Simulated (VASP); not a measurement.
MgCd3O:

```
CELL_PARAMETERS angstrom
4.48772 0.00000 0.00000
0.00000 4.48772 0.00000
0.00000 0.00000 5.06196
ATOMIC_POSITIONS crystal
Mg 0.50000 0.50000 0.58045
Cd 0.50000 0.00000 0.04268
Cd 0.00000 0.50000 0.04268
Cd 0.50000 0.50000 0.12637
O 0.00000 0.00000 0.97456
```

The cell was generated, and may not be a known phase.

- Program: VASP 6.6.1
- Task: relaxation of cell and atoms
- Functional: PBE
- Potentials or basis: VASP PAW PBE potentials, release 64 (Mg_sv, Cd_sv_GW, O)
- Cutoff: 840 eV
- k mesh: 4 × 4 × 4
- Occupations: gaussian, width 0.1 eV
- Spin: no spin polarisation

At the start: pressure 35.3 GPa; volume 20.39 Å³/atom.

Task: Where does the relaxation end?

Result: Over 33 steps the energy falls by 1051.0 meV/atom and the volume is 25.24 Å³/atom (+23.8 %); space group P4mm (No. 99, to 0.1 Å) before and after.

Step by step:
| step | energy change (eV) | largest force (eV/Å) | pressure (GPa) | volume (Å³) |
| --- | --- | --- | --- | --- |
| 1 | 0.0000 | 2.6212 | 35.28 | 101.95 |
| 2 | -3.1145 | 1.0401 | -4.28 | 182.38 |
| 3 | -3.8301 | 1.5168 | 0.69 | 143.96 |
| 4 | -3.8324 | 1.4859 | 0.20 | 145.87 |
| 5 | -3.9850 | 0.5284 | -0.26 | 148.42 |
| 6 | -4.0112 | 0.7317 | -0.38 | 150.09 |
| 7 | -4.0715 | 0.7829 | -0.25 | 149.09 |
| 8 | -4.2535 | 0.9055 | 0.08 | 146.07 |
| 9 | -4.5626 | 0.8648 | 0.68 | 139.99 |
| 10 | -4.3811 | 1.5714 | 3.32 | 127.77 |
| 11 | -4.6681 | 0.6500 | 1.02 | 136.42 |
| 12 | -4.6796 | 0.4998 | 1.33 | 134.51 |
| 13 | -4.7391 | 0.4928 | 0.74 | 136.28 |
| 14 | -4.7698 | 0.6952 | -0.28 | 139.96 |
| 15 | -4.8502 | 0.7069 | -0.19 | 139.62 |
| 16 | -4.9882 | 0.5960 | 0.46 | 137.99 |
| 17 | -4.9964 | 0.6056 | 0.67 | 137.44 |
| 18 | -4.9869 | 0.7174 | 1.16 | 136.20 |
| 19 | -4.9987 | 0.6004 | 0.80 | 137.09 |
| 20 | -5.0421 | 0.4056 | -0.93 | 141.86 |
| 21 | -5.0422 | 0.4135 | -0.85 | 141.61 |
| 22 | -5.0835 | 0.4590 | -0.51 | 138.62 |
| 23 | -5.1049 | 0.7513 | 0.33 | 132.92 |
| 24 | -5.1083 | 0.5436 | 0.04 | 134.71 |
| 25 | -5.1401 | 0.4986 | 0.05 | 133.24 |
| 26 | -5.2123 | 0.4729 | 0.01 | 128.82 |
| 27 | -5.1366 | 0.4098 | -0.06 | 119.95 |
| 28 | -5.2281 | 0.4665 | -0.10 | 126.56 |
| 29 | -5.2286 | 0.4631 | -0.11 | 126.05 |
| 30 | -5.2451 | 0.2574 | -0.01 | 125.88 |
| 31 | -5.2530 | 0.1159 | 0.19 | 125.58 |
| 32 | -5.2535 | 0.0748 | 0.14 | 125.64 |
| 33 | -5.2548 | 0.0310 | -0.11 | 126.22 |

Final structure:
```
Mg Cd O
1.0
     4.15547    0.00000    0.00000
     0.00000    4.15547    0.00000
     0.00000    0.00000    7.30952
Mg Cd O
1 3 1
Direct
  0.50000 0.50000 0.61825
  0.50000 0.00000 0.91715
  0.00000 0.50000 0.91715
  0.50000 0.50000 0.24665
  0.00000 0.00000 0.06755
```

Caveat: the volume moved by over 15 % at a fixed basis, so the end points are rough.

Cost: the PBE cell relaxation behind this (5 atoms in its input) needed 52 min of wall time on one MPI rank of Intel Xeon 6975P-C (Granite Rapids). Launch command: `mpirun -np 1 vasp_std > vasp.out`. The host was shared, so the time is rough.
